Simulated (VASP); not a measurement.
A run of VASP 6.6.1:

File POSCAR:

```
Mg3BiSb
1.0
    0.0000000000      0.0026569319      7.2682503122
    6.8988701977      3.9881547663      0.0014603990
   -6.8988701977      3.9881547663      0.0014603990
Mg Bi Sb
9 3 3
Direct
    0.6316219506      0.3333224939      0.3369042664
    0.6316219506      0.6702375997     -0.0000108394
    0.6316562972     -0.0029069598      0.6637597069
    0.3726385805      0.3296660343      0.9963327010
    0.3708444159      0.6696940213      0.6668243586
    0.3708444159      0.0001576919      0.3363606880
   -0.0016840760     -0.0091516223     -0.0101443529
   -0.0016840760      0.3231889804      0.6575150443
   -0.0018179341      0.6856140407      0.3522807073
    0.2175773647      0.3338712421      0.3324317563
    0.2175773647      0.6657650896      0.0005379087
    0.7847108178      0.3339122444      1.0005789110
    0.2274178976      0.0007677121      0.6674343788
    0.7743375152      0.6662034382      0.6663246602
    0.7743375152     -0.0003420064      0.3328701048
```

INCAR.step1

```
SYSTEM = Mg3BiSb
ALGO     = Normal         ! electronic algorithm
EDIFF    = 1E-5           ! SCF threshold, eV
ENCUT    = 520            ! plane-wave cutoff, eV
GGA      = PE             ! functional
ISIF     = 2              ! what is computed and relaxed
ISMEAR   = 0              ! smearing method
KPAR     = 2            
LASPH    = .True.         ! aspherical terms in the spheres
LCHARG   = .False.        ! write CHGCAR
LREAL    = Auto         
LWAVE    = .True.         ! write WAVECAR
NBANDS   = 52             ! bands
NELM     = 80             ! most SCF steps
PREC     = Accurate       ! precision mode
SIGMA    = 0.01           ! smearing width, eV
```

Contents of INCAR.step2:

```
SYSTEM = Mg3BiSb
ALGO     = Normal         ! electronic algorithm
EDIFF    = 1E-7           ! SCF threshold, eV
ENCUT    = 520            ! plane-wave cutoff, eV
GGA      = PE             ! functional
HFSCREEN = 0.2079         ! screening, 1/A
ISIF     = 2              ! what is computed and relaxed
ISMEAR   = 0              ! smearing method
ISTART   = 1            
KPAR     = 2            
LASPH    = .True.         ! aspherical terms in the spheres
LCHARG   = .False.        ! write CHGCAR
LHFCALC  = .True.         ! exact exchange
LREAL    = Auto         
LWAVE    = .False.        ! write WAVECAR
NBANDS   = 52             ! bands
NELM     = 80             ! most SCF steps
PREC     = Accurate       ! precision mode
PRECFOCK = Fast         
SIGMA    = 0.01           ! smearing width, eV
```

File KPOINTS:

```
k-points
0
Gamma
  2 2 2
  0 0 0
```

Potentials or basis: VASP PAW PBE potentials, release 64 (Mg, Bi_d, Sb).

Run with:

```bash
$ cat potpaw_PBE.64/Mg/POTCAR potpaw_PBE.64/Bi_d/POTCAR potpaw_PBE.64/Sb/POTCAR > POTCAR
$ cp INCAR.step1 INCAR
$ mpirun -np 4 vasp_std > vasp.out
$ cp INCAR.step2 INCAR
$ mpirun -np 4 vasp_std > vasp.out
```

Hardware: 4 MPI ranks on Intel(R) Xeon(R) Platinum 8375C CPU @ 2.90GHz (Ice Lake), with other jobs on the host.

Q: Estimate the wall time of this run.

A: Run time: 30 min on 4 MPI ranks on Intel(R) Xeon(R) Platinum 8375C CPU @ 2.90GHz (Ice Lake) (shared host), peak memory 0.53 GiB a rank. Counts: k points 6.
